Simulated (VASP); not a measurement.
**ZrO2: single point with HSE06**

System: ZrO2, a slab with vacuum.

```xyz
3
Lattice="2.9744 0.0000 0.0000 -1.4872 2.5759 0.0000 0.0000 0.0000 29.6913" Properties=species:S:1:pos:R:3 pbc="T T T"
Zr    0.0000    1.7172    9.0000
O     1.4872    0.8586   10.1871
O     1.4872    0.8586    7.8129
```

This cell differs from its parent crystal: strain -5.0%.

```yaml
Program: VASP 6.6.1
Task: single point
Functional: HSE06
Potentials_or_basis: VASP PAW PBE potentials, release 64 (Zr_sv, O)
Cutoff: 520 eV
k_mesh: 6 × 6 × 1
Occupations: gaussian, width 0.01 eV
Spin: no spin polarisation
```

```yaml
Largest_force: 0.327 eV/Å
Band_gap_on_the_k_mesh: 3.58 eV (least direct gap 3.77 eV)
```

Forces in eV/Å, atoms in the order of the input:
```
Zr   0.000  0.000  0.000
O    0.000  0.000 -0.327
O    0.000  0.000  0.327
```

Levels at points of the mesh, in eV from the valence-band top:
| k point | band 8 | band 9 | band 10 | band 11 | band 12 | band 13 | band 14 | band 15 | band 16 | band 17 |
| --- | --- | --- | --- | --- | --- | --- | --- | --- | --- | --- |
| (0.00, 0.00, 0.00) | -2.99 | -2.99 | -1.64 | -1.64 | -0.37 | 5.44 | 7.71 | 7.71 | 8.24 | 8.58 |
| (0.50, 0.00, 0.00) | -3.00 | -2.98 | -2.62 | -1.09 | -0.26 | 4.08 | 8.75 | 9.00 | 9.48 | 11.12 |

Run time: 50 min on 1 thread of Intel Xeon 8259CL, on a shared host, peak memory 0.5 GiB.

Caveat: the cell differs from its parent crystal (strain -5.0%); the PAW data sets were made with another functional, which shifts forces and pressure a little.
